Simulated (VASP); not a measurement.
## BaCd3Sn2: single point with PBE

Crystal: BaCd3Sn2.

```
CELL_PARAMETERS angstrom
0.00436 -0.02128 5.00514
6.38430 0.00392 0.00681
0.00618 11.11530 -0.05435
ATOMIC_POSITIONS crystal
Ba 0.50061 0.00175 0.00034
Ba 0.49932 0.49809 0.50006
Cd 0.99983 0.00376 0.50000
Cd 0.00032 0.49675 0.00001
Cd 0.00017 0.75115 0.24886
Cd 0.99957 0.24984 0.75013
Cd 0.00044 0.25024 0.25018
Cd 0.99971 0.74908 0.74921
Sn 0.50254 0.50138 0.16692
Sn 0.50147 0.99744 0.66727
Sn 0.49800 0.99783 0.33347
Sn 0.49803 0.50269 0.83354
```

```yaml
Program: VASP 6.6.1
Task: single point
Functional: PBE
Potentials_or_basis: VASP PAW PBE potentials, release 64 (Ba_sv, Cd, Sn_d)
Cutoff: 500 eV
k_mesh: 4 × 4 × 2
Occupations: gaussian, width 0.2 eV
Spin: no spin polarisation
Dipole_correction: no
Further_INCAR_settings: ALGO = Normal; EDIFF = 1e-06; NBANDS = 86
```

```yaml
Pressure: 0.2 GPa
Largest_force: 0.013 eV/Å
Band_gap_on_the_k_mesh: zero (bands 74 and 75 overlap by 0.81 eV)
```

Forces on the atoms (eV/Å):
```
Ba  -0.002 -0.004 -0.003
Ba   0.002  0.003  0.002
Cd  -0.004  0.001 -0.002
Cd   0.003 -0.001  0.000
Cd  -0.002  0.005  0.000
Cd   0.000 -0.001  0.003
Cd   0.001  0.000 -0.002
Cd   0.001  0.002  0.001
Sn   0.001 -0.008 -0.004
Sn   0.004 -0.012 -0.002
Sn   0.001  0.009  0.005
Sn  -0.004  0.006  0.001
```

Stress tensor (GPa, compression positive):
```
 0.14 -0.01 -0.02
-0.01  0.15  0.05
-0.02  0.05  0.20
```

Levels at points of the mesh, in eV from the Fermi level:
```
           k point  band 71  band 72  band 73  band 74  band 75  band 76  band 77  band 78
(0.00, 0.00, 0.00)    -0.75    -0.72    -0.45    -0.39     0.00     0.64     0.78     1.41
(0.50, 0.00, 0.00)    -1.41    -0.87    -0.82    -0.66    -0.49    -0.48     0.70     1.12
(0.00, 0.50, 0.00)    -0.59    -0.58    -0.53    -0.53     0.03     0.06     0.26     0.30
(0.50, 0.50, 0.00)    -0.56    -0.56    -0.07    -0.06     0.01     0.02     1.30     1.36
(0.00, 0.00, 0.50)    -0.86    -0.85    -0.41    -0.40     0.46     0.46     0.56     0.56
(0.50, 0.00, 0.50)    -1.63    -1.63    -0.89    -0.88     0.31     0.32     0.93     0.94
(0.00, 0.50, 0.50)    -0.45    -0.45    -0.41    -0.39     0.02     0.02     0.63     0.63
(0.50, 0.50, 0.50)    -1.44    -1.43    -0.66    -0.65     0.73     0.73     1.15     1.17
```

Run time: 18 min on 1 thread of Intel Xeon 8259CL, with other jobs on the host, peak memory 0.71 GiB.

Caveat: spin-orbit coupling is left out, which moves the levels of the heavy elements.
